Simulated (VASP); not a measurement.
# Pr2F3 (P4/mmm) in VASP: further runs

Pr2F3 is run at these levels: PBE; tasks: single point, relaxation of cell and atoms.

All numbers are computed with VASP 6.6.1; they aren't measurements. Logs are shortened: lines on timing, memory, paths and dates and some standing lists are left out, and cuts for length are marked.

## (1) The cell of the first run

Symmetry: P4/mmm, No. 123, tetragonal system. Conventional cell: a = 3.375 Å, b = 3.375 Å, c = 7.831 Å, α = 90.00°, β = 90.00°, γ = 90.00°. Within 3.5 Å of Pr (site symmetry 4mm) lie 8 F at 2.52 to 2.95 Å and 5 Pr at 3.38 to 3.46 Å. Within 3.4 Å of F (site symmetry 4mm) lie 4 Pr at 2.52 Å and 6 F at 2.55 to 3.38 Å. F (site symmetry 4/mmm) has 6 F at 2.55 to 3.38 Å and 8 Pr at 2.95 Å within 3.4 Å.

The cell was generated, and may not be a known phase.

## (2) Single point, PBE

Input file INCAR:

```
PREC = Accurate ; ENCUT = 800
EDIFF = 1E-6 ; ISMEAR = 0
SIGMA = 0.1 ; LREAL = F
LASPH = T ; NELM = 300
ALGO = All ; ISIF = 2
LWAVE = F ; LCHARG = F
GGA = PE ; NBANDS = 32
GGA_COMPAT = F ; LMAXMIX = 6
ISEARCH = 1 ; KPAR = 4
```

Input file KPOINTS:

```
Automatic mesh
0
Gamma
  4 4 4
```

Input file POSCAR:

```
Pr2F3
1.0
    3.3753381107      0.0000000000      0.0000000000
    0.0000000000      3.3753381107      0.0000000000
    0.0000000000      0.0000000000      7.8307630450
Pr F
2 3
Direct
    0.5000000000      0.5000000000      0.2210611883
    0.5000000000      0.5000000000      0.7789388117
    0.0000000000      0.0000000000      0.3260420143
    0.0000000000      0.0000000000      0.6739579857
    0.0000000000      0.0000000000      0.0000000000
```

Potentials or basis: VASP PAW PBE potentials, release 64 (Pr, F).

Command:

```sh
$ cat potpaw_PBE.64/Pr/POTCAR potpaw_PBE.64/F/POTCAR > POTCAR
$ mpirun -np 4 vasp_std > vasp.out
```

OUTCAR:

```text
PREC = Accurate
   ENCUT = 800
   EDIFF = 1E-6
   ISMEAR = 0
   LREAL = F
   LASPH = T
   NELM = 300
   ISIF = 2
   GGA = PE

 ion  position               nearest neighbor table
   1  0.500  0.500  0.221-   3 2.52   3 2.52   3 2.52   3 2.52   2 3.46
   2  0.500  0.500  0.779-   4 2.52   4 2.52   4 2.52   4 2.52   1 3.46
   3  0.000  0.000  0.326-   1 2.52   1 2.52   1 2.52   1 2.52
   4  0.000  0.000  0.674-   2 2.52   2 2.52   2 2.52   2 2.52
   5  0.000  0.000  0.000-

  LATTYP: Found a simple tetragonal cell.
 ALAT       =     3.3753381107
 C/A-ratio  =     2.3199936682

  Lattice vectors:

 A1 = (   3.3753381107,   0.0000000000,   0.0000000000)
 A2 = (   0.0000000000,   3.3753381107,   0.0000000000)
 A3 = (   0.0000000000,   0.0000000000,   7.8307630450)

Analysis of symmetry for initial positions (statically):
=====================================================================
 Subroutine PRICEL returns:
 Original cell was already a primitive cell.

 Routine SETGRP: Setting up the symmetry group for a
 simple tetragonal supercell.

 Subroutine GETGRP returns: Found 16 space group operations
 (whereof 16 operations were pure point group operations)
 out of a pool of 16 trial point group operations.

The static configuration has the point symmetry D_4h.

Analysis of symmetry for dynamics (positions and initial velocities):
=====================================================================
 Subroutine PRICEL returns:
 Original cell was already a primitive cell.

 Routine SETGRP: Setting up the symmetry group for a
 simple tetragonal supercell.

 Subroutine GETGRP returns: Found 16 space group operations
 (whereof 16 operations were pure point group operations)
 out of a pool of 16 trial point group operations.

The dynamic configuration has the point symmetry D_4h.

 Subroutine INISYM returns: Found 16 space group operations
 (whereof 16 operations are pure point group operations),
 and found     1 'primitive' translations

----------------------------------------------------------------------------------------

                                     Primitive cell

  volume of cell :      89.2152

  direct lattice vectors                    reciprocal lattice vectors
[... 84 lines left out ...]
   ENCUT  =  800.0 eV  58.80 Ry    7.67 a.u.   7.78  7.78 18.06*2*pi/ulx,y,z
   NELM   =    300;   NELMIN=  2; NELMDL= -5     # of ELM steps
   EDIFF  = 0.1E-05   stopping-criterion for ELM
   LREAL  =      F    real-space projection
   EDIFFG = 0.1E-04   stopping-criterion for IOM
   NSW    =      0    number of steps for IOM
   IBRION =     -1    ionic relax: 0-MD 1-quasi-New 2-CG
   NFREE  =      0    steps in history (QN), initial steepest desc. (CG)
   ISIF   =      2    stress and relaxation
   ISYM   =      2    0-nonsym 1-usesym 2-fastsym
   POTIM  = 0.5000    time-step for ionic-motion
   TEBEG  =    0.0;   TEEND  =   0.0 temperature during run
   PSTRESS=    0.0 pullay stress
   NELECT =      47.0000    total number of electrons
   NUPDOWN=      -1.0000    fix difference up-down
   EMIN   =  10.00;   EMAX   =-10.00  energy-range for DOS
   EFERMI =   0.00;   METHOD = LEGACY
   ISMEAR =     0;   SIGMA  =   0.10  broadening in eV -4-tet -1-fermi 0-gaus
   EFERMI_NEDOS =   21; number of points for ismear=-14 and -15
   IALGO  =     58    algorithm
   IMIX   =      4    mixing-type and parameters
     AMIX     =   0.40;   BMIX     =  1.00
     AMIX_MAG =   1.60;   BMIX_MAG =  1.00
  volume/ion in A,a.u.               =      17.84       120.41
  Fermi-wavevector in a.u.,A,eV,Ry     =   1.322192  2.498581 23.785597  1.748192
  Thomas-Fermi vector in A             =   2.451891
   LORBIT       =      0    0 simple, 1 ext, 2 COOP (PROOUT), +10 PAW based schemes
   GGA     = PE    functional components
   LHFCALC =     F    Hartree Fock is set to
   AEXX    =    0.0000 exact exchange contribution
   IVDW    =     0    specifies the selected vdW correction
   LEPSILON=     F    determine dielectric tensor
   LRPA    =     F    only Hartree local field effects (RPA)
 non-spin polarized calculation
 Gauss-broadening in eV      SIGMA  =   0.10
  energy-cutoff  :      800.00
  volume of cell :       89.22
 maximum number of plane-waves:      4604
 NGX is ok and might be reduce to    32

 number of electron      47.0000004 magnetization

 Free energy of the ion-electron system (eV)
  ---------------------------------------------------
  ext. energy  EPLUGINS =         0.00000000
  ---------------------------------------------------
  free energy    TOTEN  =       -28.19680694 eV

  energy without entropy =      -27.99196368  energy(sigma->0) =      -28.09438531

 E-fermi :   6.7570     XC(G=0): -10.1416

 val. band max:        6.7550895478   @ k =   0.5000   0.0000   0.2500
 cond. band min:       6.7572594220   @ k =   0.2500   0.2500   0.0000
 fundamental gap:      0.0021698742
 Fermi energy:         6.7569554541

 k-point     1 :       0.0000    0.0000    0.0000
  band No.  band energies     occupation
      1     -29.7999      2.00000
      2     -29.7402      2.00000
      3     -19.2089      2.00000
      4     -19.0735      2.00000
      5     -18.4907      2.00000
      6     -12.0144      2.00000
[... 619 lines left out ...]
     31       7.0095      0.00035
     32       7.0095      0.00035

------------------------ aborting loop because EDIFF is reached ----------------------------------------

  FORCE on cell =-STRESS in cart. coord.  units (eV):
  Direction    XX          YY          ZZ          XY          YZ          ZX
  --------------------------------------------------------------------------------------
  -------------------------------------------------------------------------------------
  Total       -3.0569364     -3.0569364     -0.6794896      0.0000000      0.0000000      0.0000000
  in kB      -54.8982298    -54.8982298    -12.2026660      0.0000000      0.0000000      0.0000000
  external PRESSURE =     -40.6663752 kB  Pullay stress =       0.0000000 kB

 VOLUME and BASIS-vectors are now :
 -----------------------------------------------------------------------------
  energy-cutoff  :      800.00
  volume of cell :       89.22
      direct lattice vectors                 reciprocal lattice vectors
     3.375338111  0.000000000  0.000000000     0.296266616  0.000000000  0.000000000
     0.000000000  3.375338111  0.000000000     0.000000000  0.296266616  0.000000000
     0.000000000  0.000000000  7.830763045     0.000000000  0.000000000  0.127701476

 POSITION                                       TOTAL-FORCE (eV/Angst)
 -----------------------------------------------------------------------------------
      1.68767      1.68767      1.73108         0.000000      0.000000     -0.070679
      1.68767      1.68767      6.09969        -0.000000      0.000000      0.070679
      0.00000      0.00000      2.55316        -0.000000     -0.000000     -0.262104
      0.00000      0.00000      5.27761        -0.000000     -0.000000      0.262104
      0.00000      0.00000      0.00000        -0.000000     -0.000000     -0.000000
 -----------------------------------------------------------------------------------
    total drift:                                0.000000     -0.000000      0.000000

  FREE ENERGIE OF THE ION-ELECTRON SYSTEM (eV)
  ---------------------------------------------------
  free  energy   TOTEN  =       -28.1968069397 eV

  energy  without entropy=      -27.9919511422  energy(sigma->0) =      -28.09437904
```

stdout:

```text
POSCAR found type information on POSCAR PrF
 POSCAR found :  2 types and       5 ions
 scaLAPACK will be used
 LDA part: xc-table for (Slater+PW92), standard interpolation
 POSCAR, INCAR and KPOINTS ok, starting setup
 FFT: planning ... GRIDC
[... 97 lines left out ...]
 gam= 0.497 trial= 0.637  step=  0.6350 mean=  0.6366
 gam= 0.888 g(H,U,f)=  0.195E-02 0.476E-03 0.150E-03 ort(H,U,f) = 0.255E-03-0.195E-03-0.578E-04
 gam= 0.888 trial= 0.636  step=  0.7497 mean=  0.6365
 gam= 0.882 g(H,U,f)=  0.192E-02 0.276E-03 0.740E-04 ort(H,U,f) = 0.378E-03-0.292E-03-0.891E-04
 gam= 0.882 trial= 0.648  step=  1.0183 mean=  0.6478
 gam= 1.325 g(H,U,f)=  0.216E-02 0.662E-03 0.179E-03 ort(H,U,f) = 0.393E-03-0.330E-03-0.705E-04
 gam= 1.325 trial= 0.685  step=  0.8641 mean=  0.6848
 gam= 1.118 g(H,U,f)=  0.193E-02 0.950E-03 0.479E-03 ort(H,U,f) = 0.633E-03-0.452E-03-0.190E-03
```

Run time: 5.8 min. Hardware: 4 MPI ranks of Intel Xeon Platinum 8259CL at 2.50GHz (Skylake/Cascade Lake), shared host; peak memory 0.38 GiB.

What came out:

| Property | Result |
| --- | --- |
| Free energy | -28.1968 eV |
| Pressure | -4.1 GPa |
| Largest force | 0.262 eV/Å |
| Band gap on the k mesh | zero (an odd number of electrons rules out a gap without spin polarisation) |

Forces in eV/Å, atoms in the order of the input:
```
Pr   0.000  0.000 -0.071
Pr   0.000  0.000  0.071
F    0.000  0.000 -0.262
F    0.000  0.000  0.262
F    0.000  0.000  0.000
```

Caveat: the k points lie up to 0.47 Å⁻¹ apart, too coarse for converged energies and pressures of a metal; spin-orbit coupling is left out, which moves the levels of the heavy elements; an odd number of electrons without spin polarisation forces a metal; a magnetic or distorted state may lie lower; the run has no spin polarisation; semilocal functionals describe open f shells poorly, which spoils levels, moments and volumes.

(Continued in part 2 of 2.)
